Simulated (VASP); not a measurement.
# RaB (Cmcm) in VASP: single point with PBE

Aim: the single point of RaB with PBE.

Program: VASP 6.6.1. These are calculated values, not measurements. Logs are shortened: lines on timing, memory, paths and dates and some standing lists are left out, and cuts for length are marked.

### 1 The cell of the first run

It takes space group Cmcm (No. 63, orthorhombic). The conventional cell has a = 4.286 Å, b = 16.923 Å, c = 3.374 Å, α = 90.00°, β = 90.00°, γ = 90.00°. Ra (site symmetry m2m) has 6 B at 3.05 to 3.32 Å and 2 Ra at 3.37 Å within 4.0 Å. B (site symmetry m2m) has 2 B at 1.71 Å within 2.3 Å.

### 2 Single point, PBE

Contents of INCAR:

```
SYSTEM = RaB
PREC = Accurate ; ENCUT = 520
EDIFF = 1E-6 ; ISMEAR = 0
SIGMA = 0.05 ; LREAL = .False.
LASPH = .True. ; NELM = 100
ALGO = Fast ; ISIF = 2
LWAVE = .False. ; LCHARG = .False.
GGA = PE ; NBANDS = 21
```

Contents of KPOINTS:

```
regular mesh
0
Gamma
  8 8 10
  0 0 0
```

Contents of POSCAR:

```
RaB
1.0
    2.1430367367     -8.4614412587      0.0000000000
    2.1430367367      8.4614412587      0.0000000000
    0.0000000000      0.0000000000      3.3735887591
Ra B
2 2
Direct
    0.8801515781      0.1198484219      0.2500000000
    0.1198484219      0.8801515781      0.7500000000
    0.5084790224      0.4915209776      0.2500000000
    0.4915209776      0.5084790224      0.7500000000
```

Potentials or basis: VASP PAW PBE potentials, release 64 (Ra_sv, B).

On the command line:

```console
cat potpaw_PBE.64/Ra_sv/POTCAR potpaw_PBE.64/B/POTCAR > POTCAR
mpirun -np 1 vasp_std > vasp.out
```

OUTCAR:

```text
SYSTEM = RaB
   PREC = Accurate
   ENCUT = 520
   EDIFF = 1E-6
   ISMEAR = 0
   LREAL = .False.
   LASPH = .True.
   NELM = 100
   ISIF = 2
   GGA = PE

 ion  position               nearest neighbor table
   1  0.880  0.120  0.250-
   2  0.120  0.880  0.750-
   3  0.508  0.492  0.250-   4 1.71   4 1.71
   4  0.492  0.508  0.750-   3 1.71   3 1.71

  LATTYP: Found a base centered orthorhombic cell.
 ALAT       =     4.2860734734
 B/A-ratio  =     3.9483416751
 C/A-ratio  =     0.7871047428

  Lattice vectors:

 A1 = (   2.1430367367,  -8.4614412587,   0.0000000000)
 A2 = (   2.1430367367,   8.4614412587,   0.0000000000)
 A3 = (   0.0000000000,   0.0000000000,   3.3735887591)

Analysis of symmetry for initial positions (statically):
=====================================================================
 Subroutine PRICEL returns:
 Original cell was already a primitive cell.

 Routine SETGRP: Setting up the symmetry group for a
 base centered orthorhombic supercell.

 Subroutine GETGRP returns: Found  8 space group operations
 (whereof  4 operations were pure point group operations)
 out of a pool of  8 trial point group operations.

The static configuration has the point symmetry C_2h.
 The point group associated with its full space group is D_2h.

Analysis of symmetry for dynamics (positions and initial velocities):
=====================================================================
 Subroutine PRICEL returns:
 Original cell was already a primitive cell.

 Routine SETGRP: Setting up the symmetry group for a
 base centered orthorhombic supercell.

 Subroutine GETGRP returns: Found  8 space group operations
 (whereof  4 operations were pure point group operations)
 out of a pool of  8 trial point group operations.

The dynamic configuration has the point symmetry C_2h.
 The point group associated with its full space group is D_2h.

 Subroutine INISYM returns: Found  8 space group operations
 (whereof  4 operations are pure point group operations),
 and found     1 'primitive' translations

----------------------------------------------------------------------------------------

                                     Primitive cell

  volume of cell :     122.3478

  direct lattice vectors                    reciprocal lattice vectors
     2.143036737 -8.461441259  0.000000000     0.233313779 -0.059091588  0.000000000
     2.143036737  8.461441259  0.000000000     0.233313779  0.059091588  0.000000000
     0.000000000  0.000000000  3.373588759     0.000000000  0.000000000  0.296420243

  length of vectors
     8.728607829  8.728607829  3.373588759     0.240680567  0.240680567  0.296420243

  position of ions in fractional coordinates (direct lattice)
     0.880151578  0.119848422  0.250000000
     0.119848422  0.880151578  0.750000000
     0.508479022  0.491520978  0.250000000
     0.491520978  0.508479022  0.750000000

  ion indices of the primitive-cell ions
   primitive index   ion index
                 1           1
                 2           2
                 3           3
                 4           4

----------------------------------------------------------------------------------------

 KPOINTS: regular mesh

Automatic generation of k-mesh.
 Grid dimensions read from file:
 generate k-points for:    8    8   10

 Generating k-lattice:

  Cartesian coordinates                     Fractional coordinates (reciprocal lattice)
     0.029164222 -0.007386448  0.000000000     0.125000000  0.000000000  0.000000000
     0.029164222  0.007386448  0.000000000     0.000000000  0.125000000  0.000000000
     0.000000000  0.000000000  0.029642024     0.000000000  0.000000000  0.100000000

  Length of vectors
     0.030085071  0.030085071  0.029642024

  Shift w.r.t. Gamma in fractional coordinates (k-lattice)
     0.000000000  0.000000000  0.000000000

 Subroutine IBZKPT returns following result:
 ===========================================

 Found    126 irreducible k-points:

 Following reciprocal coordinates:
            Coordinates               Weight
  0.000000  0.000000  0.000000      1.000000
  0.125000  0.000000  0.000000      4.000000
  0.250000  0.000000  0.000000      4.000000
  0.375000  0.000000  0.000000      4.000000
  0.500000  0.000000  0.000000      2.000000
  0.125000  0.125000  0.000000      2.000000
[... 16 lines left out ...]
  0.125000  0.000000  0.100000      8.000000
  0.250000  0.000000  0.100000      8.000000
 [... further k-points ...]
   k-points           NKPTS =    126   k-points in BZ     NKDIM =    126   number of bands    NBANDS=     21
   number of dos      NEDOS =    301   number of ions     NIONS =      4
   total plane-waves  NPLWV = 137200
   dimension x,y,z NGX =    70 NGY =   70 NGZ =   28
   dimension x,y,z NGXF=   140 NGYF=  140 NGZF=   56
   ions per type =               2   2
   NGX,Y,Z   is equivalent  to a cutoff of  13.33, 13.33, 13.80 a.u.
   NGXF,Y,Z  is equivalent  to a cutoff of  26.66, 26.66, 27.60 a.u.
 SYSTEM =  RaB
   PREC   = accura    normal or accurate (medium, high low for compatibility)
   ISTART =      0    job   : 0-new  1-cont  2-samecut
   ICHARG =      2    charge: 1-file 2-atom 10-const
   ISPIN  =      1    spin polarized calculation?
   LNONCOLLINEAR =      F non collinear calculations
   LSORBIT =      F    spin-orbit coupling
   LASPH  =      T    aspherical Exc in radial PAW
   ENCUT  =  520.0 eV  38.22 Ry    6.18 a.u.  16.23 16.23  6.27*2*pi/ulx,y,z
   NELM   =    100;   NELMIN=  2; NELMDL= -5     # of ELM steps
   EDIFF  = 0.1E-05   stopping-criterion for ELM
   LREAL  =      F    real-space projection
   EDIFFG = 0.1E-04   stopping-criterion for IOM
   NSW    =      0    number of steps for IOM
   IBRION =     -1    ionic relax: 0-MD 1-quasi-New 2-CG
   NFREE  =      0    steps in history (QN), initial steepest desc. (CG)
   ISIF   =      2    stress and relaxation
   ISYM   =      2    0-nonsym 1-usesym 2-fastsym
   POTIM  = 0.5000    time-step for ionic-motion
   TEBEG  =    0.0;   TEEND  =   0.0 temperature during run
   PSTRESS=    0.0 pullay stress
   NELECT =      26.0000    total number of electrons
   NUPDOWN=      -1.0000    fix difference up-down
   EMIN   =  10.00;   EMAX   =-10.00  energy-range for DOS
   EFERMI =   0.00;   METHOD = LEGACY
   ISMEAR =     0;   SIGMA  =   0.05  broadening in eV -4-tet -1-fermi 0-gaus
   EFERMI_NEDOS =   21; number of points for ismear=-14 and -15
   IALGO  =     68    algorithm
   IMIX   =      4    mixing-type and parameters
     AMIX     =   0.40;   BMIX     =  1.00
     AMIX_MAG =   1.60;   BMIX_MAG =  1.00
  volume/ion in A,a.u.               =      30.59       206.41
  Fermi-wavevector in a.u.,A,eV,Ry     =   0.976939  1.846146 12.985522  0.954409
  Thomas-Fermi vector in A             =   2.107597
   LORBIT       =      0    0 simple, 1 ext, 2 COOP (PROOUT), +10 PAW based schemes
   GGA     = PE    functional components
   LHFCALC =     F    Hartree Fock is set to
   AEXX    =    0.0000 exact exchange contribution
   IVDW    =     0    specifies the selected vdW correction
   LEPSILON=     F    determine dielectric tensor
   LRPA    =     F    only Hartree local field effects (RPA)
 non-spin polarized calculation
 RMM-DIIS sequential band-by-band and
 Gauss-broadening in eV      SIGMA  =   0.05
  energy-cutoff  :      520.00
  volume of cell :      122.35
 maximum number of plane-waves:      3316
 NGX is ok and might be reduce to    70
   NGX = 33   NGY = 33   NGZ = 13

 number of electron      26.0000000 magnetization

 Free energy of the ion-electron system (eV)
  ---------------------------------------------------
  ext. energy  EPLUGINS =         0.00000000
  ---------------------------------------------------
  free energy    TOTEN  =       -15.06730734 eV

  energy without entropy =      -15.06401097  energy(sigma->0) =      -15.06565915

 E-fermi :   3.8715     XC(G=0):  -8.7862

 val. band max:        3.8684033739   @ k =   0.2500   0.0000   0.1000
 cond. band min:       3.8723195382   @ k =   0.5000   0.3750   0.0000
 fundamental gap:      0.0039161643
 Fermi energy:         3.8714667468

 k-point     1 :       0.0000    0.0000    0.0000
  band No.  band energies     occupation
      1     -26.5693      2.00000
      2     -26.5489      2.00000
      3      -8.9692      2.00000
      4      -8.1581      2.00000
      5      -8.1547      2.00000
      6      -8.0828      2.00000
[... 13 lines left out ...]
     20       8.5546      0.00000
     21       9.4582      0.00000

 k-point     2 :       0.1250    0.0000    0.0000
  band No.  band energies     occupation
      1     -26.5655      2.00000
      2     -26.5457      2.00000
      3      -8.9341      2.00000
      4      -8.3039      2.00000
      5      -8.2140      2.00000
      6      -8.1292      2.00000
[... 13 lines left out ...]
     20       8.5968      0.00000
     21       9.1606      0.00000

 k-point     3 :       0.2500    0.0000    0.0000
  band No.  band energies     occupation
      1     -26.5564      2.00000
      2     -26.5379      2.00000
      3      -8.8767      2.00000
      4      -8.5783      2.00000
      5      -8.4544      2.00000
      6      -8.1276      2.00000
[... 13 lines left out ...]
     20       8.7785      0.00000
     21       8.8493      0.00000

 k-point     4 :       0.3750    0.0000    0.0000
  band No.  band energies     occupation
      1     -26.5471      2.00000
      2     -26.5301      2.00000
      3      -8.9907      2.00000
      4      -8.6926      2.00000
      5      -8.6143      2.00000
      6      -8.1229      2.00000
[... 13 lines left out ...]
     20       8.6840      0.00000
     21       8.8824      0.00000

 k-point     5 :       0.5000    0.0000    0.0000
  band No.  band energies     occupation
      1     -26.5433      2.00000
      2     -26.5269      2.00000
      3      -9.0794      2.00000
      4      -8.7772      2.00000
      5      -8.5830      2.00000
      6      -8.1224      2.00000
[... 13 lines left out ...]
     20       8.7582      0.00000
     21       9.2104      0.00000
[... 382 lines left out ...]
     20       9.2529      0.00000
     21       9.3681      0.00000

 k-point    22 :       0.0000    0.0000    0.1000
  band No.  band energies     occupation
      1     -26.5388      2.00000
      2     -26.5192      2.00000
      3      -8.9060      2.00000
      4      -8.1185      2.00000
      5      -8.1130      2.00000
      6      -8.0408      2.00000
[... 13 lines left out ...]
     20       8.0846      0.00000
     21       8.5987      0.00000

 k-point    23 :       0.1250    0.0000    0.1000
  band No.  band energies     occupation
      1     -26.5350      2.00000
      2     -26.5160      2.00000
      3      -8.8717      2.00000
      4      -8.2563      2.00000
      5      -8.1713      2.00000
      6      -8.0922      2.00000
[... 13 lines left out ...]
     20       8.1317      0.00000
     21       8.5754      0.00000

 k-point    24 :       0.2500    0.0000    0.1000
  band No.  band energies     occupation
      1     -26.5260      2.00000
      2     -26.5082      2.00000
      3      -8.8161      2.00000
      4      -8.5250      2.00000
      5      -8.4075      2.00000
      6      -8.0912      2.00000
[... 13 lines left out ...]
     20       7.8829      0.00000
     21       8.6815      0.00000

 [... further k-points ...]
[... 5 lines left out ...]
  --------------------------------------------------------------------------------------
  -------------------------------------------------------------------------------------
  Total       -0.2065507     -0.2229469     -0.1598631      0.0000000      0.0000000      0.0000000
  in kB       -2.7048368     -2.9195498     -2.0934506      0.0000000      0.0000000      0.0000000
  external PRESSURE =      -2.5726124 kB  Pullay stress =       0.0000000 kB

 VOLUME and BASIS-vectors are now :
 -----------------------------------------------------------------------------
  energy-cutoff  :      520.00
  volume of cell :      122.35
      direct lattice vectors                 reciprocal lattice vectors
     2.143036737 -8.461441259  0.000000000     0.233313779 -0.059091588  0.000000000
     2.143036737  8.461441259  0.000000000     0.233313779  0.059091588  0.000000000
     0.000000000  0.000000000  3.373588759     0.000000000  0.000000000  0.296420243

 POSITION                                       TOTAL-FORCE (eV/Angst)
 -----------------------------------------------------------------------------------
      2.14304     -6.43326      0.84340         0.000000      0.002364     -0.000000
      2.14304      6.43326      2.53019         0.000000     -0.002364     -0.000000
      2.14304     -0.14349      0.84340         0.000000      0.001332     -0.000000
      2.14304      0.14349      2.53019         0.000000     -0.001332      0.000000
 -----------------------------------------------------------------------------------
    total drift:                               -0.000000      0.000000      0.000000

  FREE ENERGIE OF THE ION-ELECTRON SYSTEM (eV)
  ---------------------------------------------------
  free  energy   TOTEN  =       -15.0673073358 eV

  energy  without entropy=      -15.0640109689  energy(sigma->0) =      -15.06565915
```

It took 14 min on 1 thread of Intel Xeon Platinum 8488C (Sapphire Rapids), shared host; peak memory 0.61 GiB.

What came out:

- Free energy: -15.0673 eV
- Pressure: -0.3 GPa
- Band gap on the k mesh: zero (bands 13 and 14 overlap by 1.45 eV)

Forces on the atoms (eV/Å):
```
Ra   0.000  0.002  0.000
Ra   0.000 -0.002  0.000
B    0.000  0.001  0.000
B    0.000 -0.001  0.000
```

Caveat: spin-orbit coupling is left out, which moves the levels of the heavy elements.
